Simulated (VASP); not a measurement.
# Hf (R-3m) in VASP: single point with PBEsol

Aim: the single point of Hf with PBEsol.

All numbers are computed with VASP 6.6.1; they aren't measurements. Logs are shortened: lines on timing, memory, paths and dates and some standing lists are left out, and cuts for length are marked.

### 1 The cell of the first run

It takes space group R-3m (No. 166, trigonal). Conventional cell: a = 3.547 Å, b = 3.547 Å, c = 19.515 Å, α = 90.00°, β = 90.00°, γ = 120.00°. Hf (site symmetry -3m) has 6 Hf at 3.55 Å within 4.7 Å.

### 2 Single point, PBEsol

Input file INCAR:

```
PREC = Accurate
ENCUT = 500
EDIFF = 1E-6
ISMEAR = -1
SIGMA = 0.3
LREAL = F
LASPH = T
NELM = 120
ALGO = Normal
ISIF = 2
LWAVE = F
LCHARG = F
GGA = PS
NBANDS = 11
GGA_COMPAT = F
```

Input file KPOINTS:

```
Automatic mesh
0
Gamma
  8 8 8
```

Input file POSCAR:

```
Hf
1.0
    1.7737200000      1.0240580000      6.5049560000
   -1.7737200000      1.0240580000      6.5049560000
    0.0000000000     -2.0481160000      6.5049560000
Hf
1
Direct
    0.0021690000      0.0021690000      0.0021690000
```

Potentials or basis: VASP PAW PBE potentials, release 64 (Hf_pv).

Command:

```bash
$ cat potpaw_PBE.64/Hf_pv/POTCAR > POTCAR
$ mpirun -np 1 vasp_std > vasp.out
```

OUTCAR:

```text
PREC = Accurate
   ENCUT = 500
   EDIFF = 1E-6
   ISMEAR = -1
   LREAL = F
   LASPH = T
   NELM = 120
   ISIF = 2
   GGA = PS

 ion  position               nearest neighbor table
   1  0.002  0.002  0.002-

  LATTYP: Found a trigonal (rhomboedric) cell.
 ALAT       =     6.8197675904
 COS(alpha) =     0.8647114186

  Lattice vectors:

 A1 = (   1.7737200000,   1.0240580000,   6.5049560000)
 A2 = (  -1.7737200000,   1.0240580000,   6.5049560000)
 A3 = (   0.0000000000,  -2.0481160000,   6.5049560000)

Analysis of symmetry for initial positions (statically):
=====================================================================
 Subroutine PRICEL returns:
 Original cell was already a primitive cell.

 Routine SETGRP: Setting up the symmetry group for a
 trigonal (rhombohedral) supercell.

 Subroutine GETGRP returns: Found 12 space group operations
 (whereof  6 operations were pure point group operations)
 out of a pool of 12 trial point group operations.

The static configuration has the point symmetry C_3v.
 The point group associated with its full space group is D_3d.

Analysis of symmetry for dynamics (positions and initial velocities):
=====================================================================
 Subroutine PRICEL returns:
 Original cell was already a primitive cell.

 Routine SETGRP: Setting up the symmetry group for a
 trigonal (rhombohedral) supercell.

 Subroutine GETGRP returns: Found 12 space group operations
 (whereof  6 operations were pure point group operations)
 out of a pool of 12 trial point group operations.

The dynamic configuration has the point symmetry C_3v.
 The point group associated with its full space group is D_3d.

 Subroutine INISYM returns: Found 12 space group operations
 (whereof  6 operations are pure point group operations),
 and found     1 'primitive' translations

----------------------------------------------------------------------------------------

                                     Primitive cell

  volume of cell :      70.8933

  direct lattice vectors                    reciprocal lattice vectors
     1.773720000  1.024058000  6.504956000     0.281893422  0.162751198  0.051242980
    -1.773720000  1.024058000  6.504956000    -0.281893422  0.162751198  0.051242980
     0.000000000 -2.048116000  6.504956000     0.000000000 -0.325502397  0.051242980

  length of vectors
     6.819767590  6.819767590  6.819767717     0.329511300  0.329511300  0.329511234

  position of ions in fractional coordinates (direct lattice)
     0.002169000  0.002169000  0.002169000

  ion indices of the primitive-cell ions
   primitive index   ion index
                 1           1

----------------------------------------------------------------------------------------

 KPOINTS: Automatic mesh

Automatic generation of k-mesh.
 Grid dimensions read from file:
 generate k-points for:    8    8    8

 Generating k-lattice:

  Cartesian coordinates                     Fractional coordinates (reciprocal lattice)
     0.035236678  0.020343900  0.006405373     0.125000000 -0.000000000  0.000000000
    -0.035236678  0.020343900  0.006405373    -0.000000000  0.125000000  0.000000000
     0.000000000 -0.040687800  0.006405373     0.000000000  0.000000000  0.125000000

  Length of vectors
     0.041188912  0.041188912  0.041188904

  Shift w.r.t. Gamma in fractional coordinates (k-lattice)
     0.000000000  0.000000000  0.000000000

 Subroutine IBZKPT returns following result:
 ===========================================

 Found     65 irreducible k-points:

 Following reciprocal coordinates:
            Coordinates               Weight
  0.000000  0.000000  0.000000      1.000000
  0.125000  0.000000  0.000000      6.000000
  0.250000  0.000000  0.000000      6.000000
  0.375000  0.000000  0.000000      6.000000
  0.500000  0.000000  0.000000      3.000000
  0.125000  0.125000  0.000000      6.000000
[... 16 lines left out ...]
  0.250000  0.125000  0.125000      6.000000
  0.375000  0.125000  0.125000      6.000000
 [... further k-points ...]
   k-points           NKPTS =     65   k-points in BZ     NKDIM =     65   number of bands    NBANDS=     11
   number of dos      NEDOS =    301   number of ions     NIONS =      1
   total plane-waves  NPLWV = 125000
   dimension x,y,z NGX =    50 NGY =   50 NGZ =   50
   dimension x,y,z NGXF=   100 NGYF=  100 NGZF=  100
   ions per type =               1
   NGX,Y,Z   is equivalent  to a cutoff of  12.19, 12.19, 12.19 a.u.
   NGXF,Y,Z  is equivalent  to a cutoff of  24.38, 24.38, 24.38 a.u.
 SYSTEM =  unknown system
   PREC   = accura    normal or accurate (medium, high low for compatibility)
   ISTART =      0    job   : 0-new  1-cont  2-samecut
   ICHARG =      2    charge: 1-file 2-atom 10-const
   ISPIN  =      1    spin polarized calculation?
   LNONCOLLINEAR =      F non collinear calculations
   LSORBIT =      F    spin-orbit coupling
   LASPH  =      T    aspherical Exc in radial PAW
   ENCUT  =  500.0 eV  36.75 Ry    6.06 a.u.  12.43 12.43 12.43*2*pi/ulx,y,z
   NELM   =    120;   NELMIN=  2; NELMDL= -5     # of ELM steps
   EDIFF  = 0.1E-05   stopping-criterion for ELM
   LREAL  =      F    real-space projection
   EDIFFG = 0.1E-04   stopping-criterion for IOM
   NSW    =      0    number of steps for IOM
   IBRION =     -1    ionic relax: 0-MD 1-quasi-New 2-CG
   NFREE  =      0    steps in history (QN), initial steepest desc. (CG)
   ISIF   =      2    stress and relaxation
   ISYM   =      2    0-nonsym 1-usesym 2-fastsym
   POTIM  = 0.5000    time-step for ionic-motion
   TEBEG  =    0.0;   TEEND  =   0.0 temperature during run
   PSTRESS=    0.0 pullay stress
   NELECT =      10.0000    total number of electrons
   NUPDOWN=      -1.0000    fix difference up-down
   EMIN   =  10.00;   EMAX   =-10.00  energy-range for DOS
   EFERMI =   0.00;   METHOD = LEGACY
   ISMEAR =    -1;   SIGMA  =   0.30  broadening in eV -4-tet -1-fermi 0-gaus
   EFERMI_NEDOS =   21; number of points for ismear=-14 and -15
   IALGO  =     38    algorithm
   IMIX   =      4    mixing-type and parameters
     AMIX     =   0.40;   BMIX     =  1.00
     AMIX_MAG =   1.60;   BMIX_MAG =  1.00
  volume/ion in A,a.u.               =      70.89       478.41
  Fermi-wavevector in a.u.,A,eV,Ry     =   0.852197  1.610418  9.881080  0.726239
  Thomas-Fermi vector in A             =   1.968447
   LORBIT       =      0    0 simple, 1 ext, 2 COOP (PROOUT), +10 PAW based schemes
   GGA     = PS    functional components
   LHFCALC =     F    Hartree Fock is set to
   AEXX    =    0.0000 exact exchange contribution
   IVDW    =     0    specifies the selected vdW correction
   LEPSILON=     F    determine dielectric tensor
   LRPA    =     F    only Hartree local field effects (RPA)
 non-spin polarized calculation
  energy-cutoff  :      500.00
  volume of cell :       70.89
 maximum number of plane-waves:      1827
 NGX is ok and might be reduce to    50
   NGX = 25   NGY = 25   NGZ = 25

 number of electron      10.0000000 magnetization

 Free energy of the ion-electron system (eV)
  ---------------------------------------------------
  ext. energy  EPLUGINS =         0.00000000
  ---------------------------------------------------
  free energy    TOTEN  =        -7.45010404 eV

  energy without entropy =       -6.51914650  energy(sigma->0) =       -6.98462527

 E-fermi :  -0.7910     XC(G=0):  -6.3533

 val. band max:       -0.7924958252   @ k =  -0.2500   0.1250  -0.0000
 cond. band min:      -0.7880270308   @ k =   0.3750   0.1250   0.1250
 fundamental gap:      0.0044687944
 Fermi energy:        -0.7910149360

 k-point     1 :       0.0000    0.0000    0.0000
  band No.  band energies     occupation
      1     -32.9737      2.00000
      2     -32.4891      2.00000
      3     -32.4891      2.00000
      4      -5.3465      2.00000
      5      -0.9700      1.28969
      6       0.2175      0.06703
      7       0.2734      0.05595
      8       0.2734      0.05595
      9       1.7106      0.00048
     10       1.7106      0.00048
     11       3.7519      0.00000

 k-point     2 :       0.1250    0.0000    0.0000
  band No.  band energies     occupation
      1     -32.9707      2.00000
      2     -32.5148      2.00000
      3     -32.4954      2.00000
      4      -4.9948      2.00000
      5      -0.8041      1.02174
      6      -0.1082      0.18627
      7      -0.0151      0.14002
      8       0.5603      0.02188
      9       1.6232      0.00064
     10       2.1130      0.00013
     11       3.9155      0.00000

 k-point     3 :       0.2500    0.0000    0.0000
  band No.  band energies     occupation
      1     -32.9633      2.00000
      2     -32.5762      2.00000
      3     -32.5106      2.00000
      4      -4.0370      1.99996
      5      -0.6934      0.83868
      6      -0.5986      0.68982
      7      -0.2098      0.25186
      8       1.3647      0.00151
      9       1.4223      0.00125
     10       2.7890      0.00001
     11       4.4650      0.00000

 k-point     4 :       0.3750    0.0000    0.0000
  band No.  band energies     occupation
      1     -32.9560      2.00000
      2     -32.6369      2.00000
      3     -32.5257      2.00000
      4      -2.9411      1.99846
      5      -0.9899      1.31986
      6      -0.7084      0.86314
      7       0.2445      0.06144
      8       1.2342      0.00234
      9       2.4473      0.00004
     10       3.3954      0.00000
     11       5.0935      0.00000
[... 239 lines left out ...]
 k-point    22 :       0.1250    0.1250    0.1250
  band No.  band energies     occupation
      1     -32.9737      2.00000
      2     -32.4891      2.00000
      3     -32.4891      2.00000
      4      -5.3375      2.00000
      5      -0.9606      1.27538
      6       0.1039      0.09639
      7       0.2733      0.05596
      8       0.2733      0.05596
      9       1.7109      0.00048
     10       1.7109      0.00048
     11       3.9745      0.00000

 k-point    23 :       0.2500    0.1250    0.1250
  band No.  band energies     occupation
      1     -32.9707      2.00000
      2     -32.5148      2.00000
      3     -32.4954      2.00000
      4      -4.9795      2.00000
      5      -0.8114      1.03402
      6      -0.1770      0.22878
      7      -0.0145      0.13977
      8       0.5603      0.02188
      9       1.6229      0.00064
     10       1.9561      0.00021
     11       4.3585      0.00000

 k-point    24 :       0.3750    0.1250    0.1250
  band No.  band energies     occupation
      1     -32.9633      2.00000
      2     -32.5762      2.00000
      3     -32.5106      2.00000
      4      -4.0148      1.99996
      5      -0.7880      0.99502
      6      -0.5878      0.67375
      7      -0.1366      0.20284
      8       1.3647      0.00151
      9       1.4221      0.00125
     10       2.3992      0.00005
     11       5.1799      0.00000

 [... further k-points ...]

------------------------ aborting loop because EDIFF is reached ----------------------------------------

  FORCE on cell =-STRESS in cart. coord.  units (eV):
  Direction    XX          YY          ZZ          XY          YZ          ZX
  --------------------------------------------------------------------------------------
  -------------------------------------------------------------------------------------
  Total       -4.9544968     -4.9544995     -0.3222727      0.0000000      0.0000000      0.0000000
  in kB     -111.9708321   -111.9708934     -7.2833104      0.0000000      0.0000000      0.0000000
  external PRESSURE =     -77.0750119 kB  Pullay stress =       0.0000000 kB

 VOLUME and BASIS-vectors are now :
 -----------------------------------------------------------------------------
  energy-cutoff  :      500.00
  volume of cell :       70.89
      direct lattice vectors                 reciprocal lattice vectors
     1.773720000  1.024058000  6.504956000     0.281893422  0.162751198  0.051242980
    -1.773720000  1.024058000  6.504956000    -0.281893422  0.162751198  0.051242980
     0.000000000 -2.048116000  6.504956000     0.000000000 -0.325502397  0.051242980

 POSITION                                       TOTAL-FORCE (eV/Angst)
 -----------------------------------------------------------------------------------
      0.00000      0.00000      0.04233         0.000000      0.000000      0.000000
 -----------------------------------------------------------------------------------
    total drift:                               -0.000000      0.000000     -0.000011

  FREE ENERGIE OF THE ION-ELECTRON SYSTEM (eV)
  ---------------------------------------------------
  free  energy   TOTEN  =        -7.4501040377 eV

  energy  without entropy=       -6.5191465047  energy(sigma->0) =       -6.98462527
```

Wall time 83 s (1 thread of Intel Xeon Platinum 8488C (Sapphire Rapids), shared host); peak memory 0.33 GiB.

Results:

| Property | Result |
| --- | --- |
| Free energy | -7.4501 eV |
| Pressure | -7.7 GPa |
| Band gap on the k mesh | zero (bands 5 and 6 overlap by 0.36 eV) |

Stress tensor (GPa, compression positive):
```
-11.20   0.00   0.00
  0.00 -11.20   0.00
  0.00   0.00  -0.73
```

Levels at points of the mesh, in eV from the Fermi level:
```csv
k point,band 2,band 3,band 4,band 5,band 6,band 7,band 8,band 9
"(0.00, 0.00, 0.00)",-31.70,-31.70,-4.56,-0.18,1.01,1.06,1.06,2.50
"(0.50, 0.00, 0.00)",-31.87,-31.74,-1.78,-0.32,0.81,0.89,1.95,3.86
"(0.50, 0.50, 0.00)",-31.87,-31.74,-1.77,-0.36,0.87,0.98,1.96,3.86
"(0.50, 0.50, 0.50)",-31.70,-31.70,-4.49,-0.05,0.28,1.06,1.06,2.50
```

Caveat: the stress differs along the axes, from -11 to -1 GPa; so wide a smearing shifts energies and pressures; the PAW data sets were made with another functional, which shifts forces and pressure a little; spin-orbit coupling is left out, which moves the levels of the heavy elements.
